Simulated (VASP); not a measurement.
YSb, 2 atoms in the cell. Symmetry: Fm-3m, No. 225, cubic system. The conventional cell has a = 6.061 Å, b = 6.061 Å, c = 6.061 Å, α = 90.00°, β = 90.00°, γ = 90.00°. Within 4.0 Å of Y (site symmetry m-3m) lie 6 Sb at 3.03 Å. Sb (site symmetry m-3m) has 6 Y at 3.03 Å within 4.0 Å. 

- Program: VASP 6.6.1
- Task: single point
- Functional: LDA
- Potentials or basis: VASP PAW LDA potentials, release 64 (Y_sv, Sb)
- Cutoff: 500 eV
- k mesh: 12 × 12 × 12
- Occupations: gaussian, width 0.1 eV
- Spin: no spin polarisation
- Dipole correction: no
- Further INCAR settings: ALGO = Normal; EDIFF = 1e-06; NBANDS = 15

Potentials or basis: VASP PAW LDA potentials, release 64 (Y_sv, Sb).

Command:

```console
$ cat potpaw_LDA.64/Y_sv/POTCAR potpaw_LDA.64/Sb/POTCAR > POTCAR
$ mpirun -np 1 vasp_std > vasp.out
```

Hardware: 1 thread of Intel Xeon 8481C, on a shared host.

Problem. Estimate the wall time of this run.

Solution. It took 25 s on 1 thread of Intel Xeon 8481C, with other jobs on the host, peak memory 0.21 GiB. Counts: scf iterations 12, k points 72.
